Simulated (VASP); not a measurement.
# ScW3 (P4/mmm) in VASP: single point with PBE

Aim: the single point of ScW3 with PBE.

Everything below comes from runs of VASP 6.6.1. Logs are shortened: lines on timing, memory, paths and dates and some standing lists are left out, and cuts for length are marked.

### 1 The cell of the first run

The structure is tetragonal, space group P4/mmm (No. 123). Conventional cell: a = 4.612 Å, b = 4.612 Å, c = 3.171 Å, α = 90.00°, β = 90.00°, γ = 90.00°. Sc (site symmetry 4/mmm) has 12 W at 2.80 to 3.26 Å and 2 Sc at 3.17 Å within 3.7 Å. Within 3.7 Å of W (site symmetry 4/mmm) lie 10 W at 2.80 to 3.17 Å and 4 Sc at 3.26 Å. Within 3.7 Å of W (site symmetry mmm) lie 4 Sc at 2.80 Å and 10 W at 2.80 to 3.26 Å.

### 2 Single point, PBE

File INCAR:

```
SYSTEM = ScW3
  PREC = Accurate
  ENCUT = 500
  EDIFF = 1E-6
  ISMEAR = 0
  SIGMA = 0.1
  LREAL = .False.
  LASPH = .True.
  NELM = 120
  ALGO = Normal
  ISIF = 2
  LWAVE = .False.
  LCHARG = .False.
  GGA = PE
  NBANDS = 34
  GGA_COMPAT = .False.
```

File KPOINTS:

```
regular mesh
0
Gamma
  4 4 6
  0 0 0
```

File POSCAR:

```
ScW3
1.0
    4.6122648884      0.0000000000      0.0000000000
    0.0000000000      4.6122648884      0.0000000000
    0.0000000000      0.0000000000      3.1705405093
Sc W
1 3
Direct
    0.0000000000      0.0000000000      0.0000000000
    0.5000000000      0.5000000000      0.0000000000
    0.5000000000      0.0000000000      0.5000000000
    0.0000000000      0.5000000000      0.5000000000
```

Potentials or basis: VASP PAW PBE potentials, release 64 (Sc_sv, W_sv).

Run with:

```
$ cat potpaw_PBE.64/Sc_sv/POTCAR potpaw_PBE.64/W_sv/POTCAR > POTCAR
$ mpirun -np 1 vasp_std > vasp.out
```

OUTCAR:

```text
SYSTEM = ScW3
   PREC = Accurate
   ENCUT = 500
   EDIFF = 1E-6
   ISMEAR = 0
   LREAL = .False.
   LASPH = .True.
   NELM = 120
   ISIF = 2
   GGA = PE

 ion  position               nearest neighbor table
   1  0.000  0.000  0.000-   3 2.80   4 2.80   3 2.80   4 2.80   4 2.80   4 2.80   3 2.80   3 2.80
                             2 3.26   2 3.26   2 3.26   2 3.26
   2  0.500  0.500  0.000-   3 2.80   4 2.80   3 2.80   4 2.80   3 2.80   3 2.80   4 2.80   4 2.80
                             1 3.26   1 3.26   1 3.26   1 3.26
   3  0.500  0.000  0.500-   1 2.80   2 2.80   1 2.80   2 2.80   2 2.80   2 2.80   1 2.80   1 2.80
                             4 3.26   4 3.26   4 3.26   4 3.26
   4  0.000  0.500  0.500-   1 2.80   2 2.80   1 2.80   2 2.80   1 2.80   1 2.80   2 2.80   2 2.80
                             3 3.26   3 3.26   3 3.26   3 3.26

  LATTYP: Found a simple tetragonal cell.
 ALAT       =     4.6122648884
 C/A-ratio  =     0.6874150956

  Lattice vectors:

 A1 = (   4.6122648884,   0.0000000000,   0.0000000000)
 A2 = (   0.0000000000,   4.6122648884,   0.0000000000)
 A3 = (   0.0000000000,   0.0000000000,   3.1705405093)

Analysis of symmetry for initial positions (statically):
=====================================================================
 Subroutine PRICEL returns:
 Original cell was already a primitive cell.

 Routine SETGRP: Setting up the symmetry group for a
 simple tetragonal supercell.

 Subroutine GETGRP returns: Found 16 space group operations
 (whereof 16 operations were pure point group operations)
 out of a pool of 16 trial point group operations.

The static configuration has the point symmetry D_4h.

Analysis of symmetry for dynamics (positions and initial velocities):
=====================================================================
 Subroutine PRICEL returns:
 Original cell was already a primitive cell.

 Routine SETGRP: Setting up the symmetry group for a
 simple tetragonal supercell.

 Subroutine GETGRP returns: Found 16 space group operations
 (whereof 16 operations were pure point group operations)
 out of a pool of 16 trial point group operations.

The dynamic configuration has the point symmetry D_4h.

 Subroutine INISYM returns: Found 16 space group operations
 (whereof 16 operations are pure point group operations),
 and found     1 'primitive' translations

----------------------------------------------------------------------------------------

                                     Primitive cell

  volume of cell :      67.4469

  direct lattice vectors                    reciprocal lattice vectors
     4.612264888  0.000000000  0.000000000     0.216813220  0.000000000  0.000000000
     0.000000000  4.612264888  0.000000000     0.000000000  0.216813220  0.000000000
     0.000000000  0.000000000  3.170540509     0.000000000  0.000000000  0.315403635

  length of vectors
     4.612264888  4.612264888  3.170540509     0.216813220  0.216813220  0.315403635

  position of ions in fractional coordinates (direct lattice)
     0.000000000  0.000000000  0.000000000
     0.500000000  0.500000000  0.000000000
     0.500000000  0.000000000  0.500000000
     0.000000000  0.500000000  0.500000000

  ion indices of the primitive-cell ions
   primitive index   ion index
                 1           1
                 2           2
                 3           3
                 4           4

----------------------------------------------------------------------------------------

 KPOINTS: regular mesh

Automatic generation of k-mesh.
 Grid dimensions read from file:
 generate k-points for:    4    4    6

 Generating k-lattice:

  Cartesian coordinates                     Fractional coordinates (reciprocal lattice)
     0.054203305  0.000000000  0.000000000     0.250000000  0.000000000  0.000000000
     0.000000000  0.054203305  0.000000000     0.000000000  0.250000000  0.000000000
     0.000000000  0.000000000  0.052567272     0.000000000  0.000000000  0.166666667

  Length of vectors
     0.054203305  0.054203305  0.052567272

  Shift w.r.t. Gamma in fractional coordinates (k-lattice)
     0.000000000  0.000000000  0.000000000

 Subroutine IBZKPT returns following result:
 ===========================================

 Found     24 irreducible k-points:

 Following reciprocal coordinates:
            Coordinates               Weight
  0.000000  0.000000  0.000000      1.000000
  0.250000  0.000000  0.000000      4.000000
  0.500000  0.000000  0.000000      2.000000
  0.250000  0.250000  0.000000      4.000000
  0.500000  0.250000  0.000000      4.000000
  0.500000  0.500000  0.000000      1.000000
[... 16 lines left out ...]
  0.500000  0.250000  0.500000      4.000000
  0.500000  0.500000  0.500000      1.000000
   k-points           NKPTS =     24   k-points in BZ     NKDIM =     24   number of bands    NBANDS=     34
   number of dos      NEDOS =    301   number of ions     NIONS =      4
   total plane-waves  NPLWV =  31104
   dimension x,y,z NGX =    36 NGY =   36 NGZ =   24
   dimension x,y,z NGXF=    72 NGYF=   72 NGZF=   48
   ions per type =               1   3
   NGX,Y,Z   is equivalent  to a cutoff of  12.98, 12.98, 12.58 a.u.
   NGXF,Y,Z  is equivalent  to a cutoff of  25.95, 25.95, 25.17 a.u.
 SYSTEM =  ScW3
   PREC   = accura    normal or accurate (medium, high low for compatibility)
   ISTART =      0    job   : 0-new  1-cont  2-samecut
   ICHARG =      2    charge: 1-file 2-atom 10-const
   ISPIN  =      1    spin polarized calculation?
   LNONCOLLINEAR =      F non collinear calculations
   LSORBIT =      F    spin-orbit coupling
   LASPH  =      T    aspherical Exc in radial PAW
   ENCUT  =  500.0 eV  36.75 Ry    6.06 a.u.   8.41  8.41  5.78*2*pi/ulx,y,z
   NELM   =    120;   NELMIN=  2; NELMDL= -5     # of ELM steps
   EDIFF  = 0.1E-05   stopping-criterion for ELM
   LREAL  =      F    real-space projection
   EDIFFG = 0.1E-04   stopping-criterion for IOM
   NSW    =      0    number of steps for IOM
   IBRION =     -1    ionic relax: 0-MD 1-quasi-New 2-CG
   NFREE  =      0    steps in history (QN), initial steepest desc. (CG)
   ISIF   =      2    stress and relaxation
   ISYM   =      2    0-nonsym 1-usesym 2-fastsym
   POTIM  = 0.5000    time-step for ionic-motion
   TEBEG  =    0.0;   TEEND  =   0.0 temperature during run
   PSTRESS=    0.0 pullay stress
   NELECT =      53.0000    total number of electrons
   NUPDOWN=      -1.0000    fix difference up-down
   EMIN   =  10.00;   EMAX   =-10.00  energy-range for DOS
   EFERMI =   0.00;   METHOD = LEGACY
   ISMEAR =     0;   SIGMA  =   0.10  broadening in eV -4-tet -1-fermi 0-gaus
   EFERMI_NEDOS =   21; number of points for ismear=-14 and -15
   IALGO  =     38    algorithm
   IMIX   =      4    mixing-type and parameters
     AMIX     =   0.40;   BMIX     =  1.00
     AMIX_MAG =   1.60;   BMIX_MAG =  1.00
  volume/ion in A,a.u.               =      16.86       113.79
  Fermi-wavevector in a.u.,A,eV,Ry     =   1.510705  2.854818 31.051598  2.282228
  Thomas-Fermi vector in A             =   2.620859
   LORBIT       =      0    0 simple, 1 ext, 2 COOP (PROOUT), +10 PAW based schemes
   GGA     = PE    functional components
   LHFCALC =     F    Hartree Fock is set to
   AEXX    =    0.0000 exact exchange contribution
   IVDW    =     0    specifies the selected vdW correction
   LEPSILON=     F    determine dielectric tensor
   LRPA    =     F    only Hartree local field effects (RPA)
 non-spin polarized calculation
 Gauss-broadening in eV      SIGMA  =   0.10
  energy-cutoff  :      500.00
  volume of cell :       67.45
 maximum number of plane-waves:      1728
 NGX is ok and might be reduce to    36

 number of electron      52.9999996 magnetization

 Free energy of the ion-electron system (eV)
  ---------------------------------------------------
  ext. energy  EPLUGINS =         0.00000000
  ---------------------------------------------------
  free energy    TOTEN  =       -43.99712500 eV

  energy without entropy =      -43.96676956  energy(sigma->0) =      -43.98194728

 E-fermi :   8.8894     XC(G=0): -12.8533

 val. band max:        8.8747318988   @ k =   0.5000   0.2500   0.3333
 cond. band min:       8.8928770363   @ k =   0.5000   0.5000   0.0000
 fundamental gap:      0.0181451375
 Fermi energy:         8.8893955516

 k-point     1 :       0.0000    0.0000    0.0000
  band No.  band energies     occupation
      1     -64.7351      2.00000
      2     -64.5541      2.00000
      3     -64.5419      2.00000
      4     -38.9054      2.00000
      5     -29.3116      2.00000
      6     -29.3116      2.00000
[... 26 lines left out ...]
     33      12.9332      0.00000
     34      13.8321      0.00000

 k-point     2 :       0.2500    0.0000    0.0000
  band No.  band energies     occupation
      1     -64.7297      2.00000
      2     -64.5562      2.00000
      3     -64.5454      2.00000
      4     -38.9072      2.00000
      5     -29.3006      2.00000
      6     -29.1861      2.00000
[... 26 lines left out ...]
     33      12.5151      0.00000
     34      12.8159      0.00000

 k-point     3 :       0.5000    0.0000    0.0000
  band No.  band energies     occupation
      1     -64.7239      2.00000
      2     -64.5599      2.00000
      3     -64.5476      2.00000
      4     -38.9089      2.00000
      5     -29.2892      2.00000
      6     -28.9504      2.00000
[... 26 lines left out ...]
     33      11.8813      0.00000
     34      12.2554      0.00000
[... 704 lines left out ...]
 k-point    23 :       0.5000    0.2500    0.5000
  band No.  band energies     occupation
      1     -64.7034      2.00000
      2     -64.5512      2.00000
      3     -64.5512      2.00000
      4     -38.8742      2.00000
      5     -29.3582      2.00000
      6     -29.2646      2.00000
[... 26 lines left out ...]
     33      12.8673      0.00000
     34      12.9187      0.00000

 k-point    24 :       0.5000    0.5000    0.5000
  band No.  band energies     occupation
      1     -64.7034      2.00000
      2     -64.5512      2.00000
      3     -64.5512      2.00000
      4     -38.8734      2.00000
      5     -29.4327      2.00000
      6     -29.2686      2.00000
[... 26 lines left out ...]
     33      12.5731      0.00000
     34      12.5731      0.00000

------------------------ aborting loop because EDIFF is reached ----------------------------------------

  FORCE on cell =-STRESS in cart. coord.  units (eV):
  Direction    XX          YY          ZZ          XY          YZ          ZX
  --------------------------------------------------------------------------------------
  -------------------------------------------------------------------------------------
  Total        0.6413443      0.6413443     -0.4867821      0.0000000      0.0000000      0.0000000
  in kB       15.2349149     15.2349149    -11.5633437      0.0000000      0.0000000      0.0000000
  external PRESSURE =       6.3021621 kB  Pullay stress =       0.0000000 kB

 VOLUME and BASIS-vectors are now :
 -----------------------------------------------------------------------------
  energy-cutoff  :      500.00
  volume of cell :       67.45
      direct lattice vectors                 reciprocal lattice vectors
     4.612264888  0.000000000  0.000000000     0.216813220  0.000000000  0.000000000
     0.000000000  4.612264888  0.000000000     0.000000000  0.216813220  0.000000000
     0.000000000  0.000000000  3.170540509     0.000000000  0.000000000  0.315403635

 POSITION                                       TOTAL-FORCE (eV/Angst)
 -----------------------------------------------------------------------------------
      0.00000      0.00000      0.00000         0.000000      0.000000      0.000000
      2.30613      2.30613      0.00000         0.000000      0.000000      0.000000
      2.30613      0.00000      1.58527         0.000000      0.000000      0.000000
      0.00000      2.30613      1.58527         0.000000      0.000000      0.000000
 -----------------------------------------------------------------------------------
    total drift:                                0.000000      0.000000      0.000000

  FREE ENERGIE OF THE ION-ELECTRON SYSTEM (eV)
  ---------------------------------------------------
  free  energy   TOTEN  =       -43.9971250013 eV

  energy  without entropy=      -43.9667695642  energy(sigma->0) =      -43.98194728
```

It took 46 s on 1 thread of Intel Xeon (Emerald Rapids), shared host; peak memory 0.2 GiB.

What came out:

| Property | Result |
| --- | --- |
| Free energy | -43.9971 eV |
| Pressure | 0.6 GPa |
| Band gap on the k mesh | zero (an odd number of electrons rules out a gap without spin polarisation) |

Stress tensor (GPa, compression positive):
```
 1.52  0.00  0.00
 0.00  1.52  0.00
 0.00  0.00 -1.16
```

Levels at points of the mesh, in eV from the Fermi level:
| k point | band 22 | band 23 | band 24 | band 25 | band 26 | band 27 | band 28 | band 29 | band 30 | band 31 |
| --- | --- | --- | --- | --- | --- | --- | --- | --- | --- | --- |
| (0.00, 0.00, 0.00) | -1.93 | -1.93 | 0.02 | 0.50 | 0.50 | 1.29 | 1.29 | 2.44 | 2.62 | 3.05 |
| (0.50, 0.00, 0.00) | -1.94 | -1.53 | -1.07 | -0.48 | -0.12 | 0.27 | 0.78 | 0.86 | 1.88 | 2.17 |
| (0.50, 0.50, 0.00) | -1.90 | -1.39 | 0.00 | 0.15 | 0.22 | 0.22 | 0.37 | 0.55 | 0.86 | 0.86 |
| (0.00, 0.00, 0.50) | -1.76 | -1.66 | -1.66 | -1.34 | -0.80 | 0.12 | 0.12 | 1.76 | 1.76 | 1.90 |
| (0.50, 0.00, 0.50) | -2.19 | -1.74 | -1.43 | -1.18 | -1.07 | -1.06 | 0.35 | 2.30 | 2.32 | 3.48 |
| (0.50, 0.50, 0.50) | -1.84 | -1.84 | -1.29 | 1.19 | 1.49 | 1.49 | 1.85 | 2.88 | 2.98 | 2.98 |

Caveat: spin-orbit coupling is left out, which moves the levels of the heavy elements.
